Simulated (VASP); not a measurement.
The system is Hf3Ta2F.

```
Hf Ta F
1.0
     5.35273    0.00000    0.00000
    -2.67637    4.63560    0.00000
     0.00000    0.00000    3.90868
Hf Ta F
3 2 1
Direct
  0.00000 0.50000 0.50000
  0.50000 0.00000 0.50000
  0.50000 0.50000 0.50000
  0.33333 0.66667 0.00000
  0.66667 0.33333 0.00000
  0.00000 0.00000 0.00000
```

The cell was generated, and may not be a known phase.

```yaml
Program: VASP 6.6.1
Task: relaxation of cell and atoms
Functional: PBE
Potentials_or_basis: VASP PAW PBE potentials, release 64 (Hf_pv, Ta_pv, F)
Cutoff: 600 eV
k_mesh: 6 × 6 × 4
Occupations: gaussian, width 0.1 eV
Spin: no spin polarisation
```

At the start: pressure 63.8 GPa; volume 16.16 Å³/atom.

Task: Where does the relaxation end?

Result: Over 7 steps the energy falls by 1125.4 meV/atom and the volume is 23.29 Å³/atom (+44.1 %); space group P6/mmm (No. 191, to 0.1 Å) before and after.

Step by step:
| step | energy change (eV) | largest force (eV/Å) | pressure (GPa) | volume (Å³) |
| --- | --- | --- | --- | --- |
| 1 | 0.0000 | 0.0000 | 63.77 | 96.99 |
| 2 | -0.1185 | 0.0000 | -18.92 | 216.78 |
| 3 | -6.7031 | 0.0000 | -2.68 | 143.61 |
| 4 | -6.7427 | 0.0000 | -0.75 | 140.41 |
| 5 | -6.7469 | 0.0000 | 0.16 | 138.99 |
| 6 | -6.7510 | 0.0000 | 0.07 | 139.41 |
| 7 | -6.7523 | 0.0000 | 0.01 | 139.74 |

Final structure:
```
Hf Ta F
1.0
     5.93599    0.00000    0.00000
    -2.96799    5.14072    0.00000
     0.00000    0.00000    4.57931
Hf Ta F
3 2 1
Direct
  0.00000 0.50000 0.50000
  0.50000 0.00000 0.50000
  0.50000 0.50000 0.50000
  0.33333 0.66667 0.00000
  0.66667 0.33333 0.00000
  0.00000 0.00000 0.00000
```

Caveat: the k points lie up to 0.34 Å⁻¹ apart in the final cell, too coarse for converged energies and pressures of a metal; the volume moved by over 15 % at a fixed basis, so the end points are rough.

Time and hardware: the PBE cell relaxation behind this (6 atoms in its input) took 23 min of wall time on one MPI rank of AMD EPYC 7571. The command was `mpirun -np 1 vasp_std > vasp.out`. The host was shared with other jobs.
